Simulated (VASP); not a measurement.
# GeAs4 (Cmmm) in VASP: single point with PBE

Aim: the single point of GeAs4 with PBE.

Program: VASP 6.6.1. These are calculated values, not measurements. Logs are shortened: lines on timing, memory, paths and dates and some standing lists are left out, and cuts for length are marked.

### Step 1. The cell of the first run

It takes space group Cmmm (No. 65, orthorhombic). Conventional cell: a = 3.646 Å, b = 10.168 Å, c = 6.898 Å, α = 90.00°, β = 90.00°, γ = 90.00°. Ge (site symmetry mmm) has 4 As at 2.70 Å and 2 Ge at 3.65 Å within 3.7 Å. As (site symmetry m) has 4 As at 2.51 to 3.36 Å and 1 Ge at 2.70 Å within 3.4 Å.

The cell was generated, and may not be a known phase.

### Step 2. Single point, PBE

File INCAR:

```
PREC = Accurate ; ENCUT = 500
EDIFF = 1E-6 ; ISMEAR = 0
SIGMA = 0.2 ; LREAL = F
LASPH = T ; NELM = 120
ALGO = Normal ; ISIF = 2
LWAVE = F ; LCHARG = F
GGA = PE ; NBANDS = 25
GGA_COMPAT = F
```

File KPOINTS:

```
Automatic mesh
0
Gamma
  4 4 3
```

File POSCAR:

```
GeAs4
1.0
    1.8230878548     -5.0841768032      0.0000000000
    1.8230878548      5.0841768032      0.0000000000
    0.0000000000      0.0000000000      6.8978949163
Ge As
1 4
Direct
    0.5000000000      0.5000000000      0.5000000000
    0.6649914583      0.3350085417      0.8067904288
    0.3350085417      0.6649914583      0.8067904288
    0.3350085417      0.6649914583      0.1932095712
    0.6649914583      0.3350085417      0.1932095712
```

Potentials or basis: VASP PAW PBE potentials, release 64 (Ge_d, As).

On the command line:

```sh
> cat potpaw_PBE.64/Ge_d/POTCAR potpaw_PBE.64/As/POTCAR > POTCAR
> mpirun -np 1 vasp_std > vasp.out
```

OUTCAR:

```text
PREC = Accurate
   ENCUT = 500
   EDIFF = 1E-6
   ISMEAR = 0
   LREAL = F
   LASPH = T
   NELM = 120
   ISIF = 2
   GGA = PE

 ion  position               nearest neighbor table
   1  0.500  0.500  0.500-   2 2.70   3 2.70   4 2.70   5 2.70
   2  0.665  0.335  0.807-   3 2.51   3 2.51   5 2.67   1 2.70
   3  0.335  0.665  0.807-   2 2.51   2 2.51   4 2.67   1 2.70
   4  0.335  0.665  0.193-   5 2.51   5 2.51   3 2.67   1 2.70
   5  0.665  0.335  0.193-   4 2.51   4 2.51   2 2.67   1 2.70

  LATTYP: Found a base centered orthorhombic cell.
 ALAT       =     3.6461757096
 B/A-ratio  =     2.7887722415
 C/A-ratio  =     1.8918163758

  Lattice vectors:

 A1 = (   1.8230878548,  -5.0841768032,   0.0000000000)
 A2 = (   1.8230878548,   5.0841768032,   0.0000000000)
 A3 = (   0.0000000000,   0.0000000000,   6.8978949163)

Analysis of symmetry for initial positions (statically):
=====================================================================
 Subroutine PRICEL returns:
 Original cell was already a primitive cell.

 Routine SETGRP: Setting up the symmetry group for a
 base centered orthorhombic supercell.

 Subroutine GETGRP returns: Found  8 space group operations
 (whereof  8 operations were pure point group operations)
 out of a pool of  8 trial point group operations.

The static configuration has the point symmetry D_2h.

Analysis of symmetry for dynamics (positions and initial velocities):
=====================================================================
 Subroutine PRICEL returns:
 Original cell was already a primitive cell.

 Routine SETGRP: Setting up the symmetry group for a
 base centered orthorhombic supercell.

 Subroutine GETGRP returns: Found  8 space group operations
 (whereof  8 operations were pure point group operations)
 out of a pool of  8 trial point group operations.

The dynamic configuration has the point symmetry D_2h.

 Subroutine INISYM returns: Found  8 space group operations
 (whereof  8 operations are pure point group operations),
 and found     1 'primitive' translations

----------------------------------------------------------------------------------------

                                     Primitive cell
[... 81 lines left out ...]
   LNONCOLLINEAR =      F non collinear calculations
   LSORBIT =      F    spin-orbit coupling
   LASPH  =      T    aspherical Exc in radial PAW
   ENCUT  =  500.0 eV  36.75 Ry    6.06 a.u.   9.85  9.85 12.58*2*pi/ulx,y,z
   NELM   =    120;   NELMIN=  2; NELMDL= -5     # of ELM steps
   EDIFF  = 0.1E-05   stopping-criterion for ELM
   LREAL  =      F    real-space projection
   EDIFFG = 0.1E-04   stopping-criterion for IOM
   NSW    =      0    number of steps for IOM
   IBRION =     -1    ionic relax: 0-MD 1-quasi-New 2-CG
   NFREE  =      0    steps in history (QN), initial steepest desc. (CG)
   ISIF   =      2    stress and relaxation
   ISYM   =      2    0-nonsym 1-usesym 2-fastsym
   POTIM  = 0.5000    time-step for ionic-motion
   TEBEG  =    0.0;   TEEND  =   0.0 temperature during run
   PSTRESS=    0.0 pullay stress
   NELECT =      34.0000    total number of electrons
   NUPDOWN=      -1.0000    fix difference up-down
   EMIN   =  10.00;   EMAX   =-10.00  energy-range for DOS
   EFERMI =   0.00;   METHOD = LEGACY
   ISMEAR =     0;   SIGMA  =   0.20  broadening in eV -4-tet -1-fermi 0-gaus
   EFERMI_NEDOS =   21; number of points for ismear=-14 and -15
   IALGO  =     38    algorithm
   IMIX   =      4    mixing-type and parameters
     AMIX     =   0.40;   BMIX     =  1.00
     AMIX_MAG =   1.60;   BMIX_MAG =  1.00
  volume/ion in A,a.u.               =      25.57       172.58
  Fermi-wavevector in a.u.,A,eV,Ry     =   1.052712  1.989337 15.078008  1.108202
  Thomas-Fermi vector in A             =   2.187805
   LORBIT       =      0    0 simple, 1 ext, 2 COOP (PROOUT), +10 PAW based schemes
   GGA     = PE    functional components
   LHFCALC =     F    Hartree Fock is set to
   AEXX    =    0.0000 exact exchange contribution
   IVDW    =     0    specifies the selected vdW correction
   LEPSILON=     F    determine dielectric tensor
   LRPA    =     F    only Hartree local field effects (RPA)
 non-spin polarized calculation
 Gauss-broadening in eV      SIGMA  =   0.20
  energy-cutoff  :      500.00
  volume of cell :      127.87
 maximum number of plane-waves:      3268
   NGX = 19   NGY = 19   NGZ = 25

 number of electron      34.0000009 magnetization

 Free energy of the ion-electron system (eV)
  ---------------------------------------------------
  ext. energy  EPLUGINS =         0.00000000
  ---------------------------------------------------
  free energy    TOTEN  =       -21.75366272 eV

  energy without entropy =      -21.70973745  energy(sigma->0) =      -21.73170008

 E-fermi :   3.9305     XC(G=0):  -9.1643

 val. band max:        3.8801757011   @ k =   0.0000   0.0000   0.0000
 cond. band min:       3.9591656816   @ k =   0.2500   0.2500   0.3333
 fundamental gap:      0.0789899805
 Fermi energy:         3.9305488950

 k-point     1 :       0.0000    0.0000    0.0000
  band No.  band energies     occupation
      1     -20.9776      2.00000
      2     -20.9743      2.00000
      3     -20.9537      2.00000
      4     -20.9341      2.00000
      5     -20.9255      2.00000
      6     -10.4990      2.00000
[... 381 lines left out ...]
     24       8.3787      0.00000
     25       8.9087      0.00000

------------------------ aborting loop because EDIFF is reached ----------------------------------------

  FORCE on cell =-STRESS in cart. coord.  units (eV):
  Direction    XX          YY          ZZ          XY          YZ          ZX
  --------------------------------------------------------------------------------------
  -------------------------------------------------------------------------------------
  Total        0.2944244      0.2376351      0.4460391      0.0000000      0.0000000      0.0000000
  in kB        3.6890078      2.9774629      5.5886732      0.0000000      0.0000000      0.0000000
  external PRESSURE =       4.0850480 kB  Pullay stress =       0.0000000 kB

 VOLUME and BASIS-vectors are now :
 -----------------------------------------------------------------------------
  energy-cutoff  :      500.00
  volume of cell :      127.87
      direct lattice vectors                 reciprocal lattice vectors
     1.823087855 -5.084176803  0.000000000     0.274259959 -0.098344338  0.000000000
     1.823087855  5.084176803  0.000000000     0.274259959  0.098344338  0.000000000
     0.000000000  0.000000000  6.897894916     0.000000000  0.000000000  0.144971765

 POSITION                                       TOTAL-FORCE (eV/Angst)
 -----------------------------------------------------------------------------------
      1.82309      0.00000      3.44895         0.000000      0.000000      0.000000
      1.82309     -1.67769      5.56516         0.000000      0.011675     -0.002782
      1.82309      1.67769      5.56516         0.000000     -0.011675     -0.002782
      1.82309      1.67769      1.33274         0.000000     -0.011675      0.002782
      1.82309     -1.67769      1.33274         0.000000      0.011675      0.002782
 -----------------------------------------------------------------------------------
    total drift:                                0.000000      0.000000     -0.000000

  FREE ENERGIE OF THE ION-ELECTRON SYSTEM (eV)
  ---------------------------------------------------
  free  energy   TOTEN  =       -21.7536627156 eV

  energy  without entropy=      -21.7097374532  energy(sigma->0) =      -21.73170008
```

OSZICAR:

```text
N       E                     dE             d eps       ncg     rms          rms(c)
DAV:   1     0.233979868196E+03    0.23398E+03   -0.14524E+04   841   0.178E+03
DAV:   2     0.118100554464E+02   -0.22217E+03   -0.21062E+03   789   0.491E+02
DAV:   3    -0.204166832877E+02   -0.32227E+02   -0.31446E+02   879   0.116E+02
DAV:   4    -0.218027952735E+02   -0.13861E+01   -0.13782E+01   837   0.273E+01
DAV:   5    -0.218311288399E+02   -0.28334E-01   -0.28316E-01   861   0.426E+00    0.460E+00
DAV:   6    -0.217793647917E+02    0.51764E-01   -0.39881E-02   884   0.128E+00    0.273E+00
DAV:   7    -0.217530099389E+02    0.26355E-01   -0.57400E-02   810   0.124E+00    0.152E-01
DAV:   8    -0.217534436997E+02   -0.43376E-03   -0.37024E-03   843   0.410E-01    0.945E-02
DAV:   9    -0.217536125091E+02   -0.16881E-03   -0.43475E-04   792   0.121E-01    0.274E-02
DAV:  10    -0.217536534551E+02   -0.40946E-04   -0.74551E-05   832   0.556E-02    0.127E-02
DAV:  11    -0.217536617242E+02   -0.82690E-05   -0.14249E-05   815   0.188E-02    0.289E-03
DAV:  12    -0.217536627156E+02   -0.99148E-06   -0.15870E-06   729   0.694E-03
   1 F= -.21753663E+02 E0= -.21731700E+02  d E =-.439253E-01
```

stdout:

```text
POSCAR found type information on POSCAR GeAs
 POSCAR found :  2 types and       5 ions
 scaLAPACK will be used
 LDA part: xc-table for (Slater+PW92), standard interpolation
 POSCAR, INCAR and KPOINTS ok, starting setup
 FFT: planning ... GRIDC
 FFT: planning ... GRID_SOFT
 FFT: planning ... GRID
 WAVECAR not read
 entering main loop
```

It took 61 s on 1 thread of Intel Xeon 8481C, shared host; peak memory 0.27 GiB.

Results:

| Property | Result |
| --- | --- |
| Free energy | -21.7537 eV |
| Pressure | 0.4 GPa |
| Largest force | 0.012 eV/Å |
| Band gap on the k mesh | zero (bands 17 and 18 overlap by 0.50 eV) |

Forces on the atoms (eV/Å):
```
Ge   0.000  0.000  0.000
As   0.000  0.012 -0.003
As   0.000 -0.012 -0.003
As   0.000 -0.012  0.003
As   0.000  0.012  0.003
```

Stress tensor (GPa, compression positive):
```
0.37 0.00 0.00
0.00 0.30 0.00
0.00 0.00 0.56
```

Levels at points of the mesh, in eV from the Fermi level:
| k point | band 14 | band 15 | band 16 | band 17 | band 18 | band 19 | band 20 | band 21 |
| --- | --- | --- | --- | --- | --- | --- | --- | --- |
| (0.00, 0.00, 0.00) | -2.72 | -2.32 | -1.39 | -0.05 | 0.99 | 1.01 | 2.68 | 3.11 |
| (0.50, 0.00, 0.00) | -4.01 | -2.85 | -1.43 | -1.29 | 0.69 | 1.27 | 1.60 | 2.16 |
| (0.50, 0.50, 0.00) | -1.58 | -0.56 | -0.42 | -0.09 | 0.26 | 0.87 | 1.91 | 2.27 |

Caveat: the k points lie up to 0.46 Å⁻¹ apart.

The gap in the log of VASP goes by the Fermi energy; the results here count the filled bands.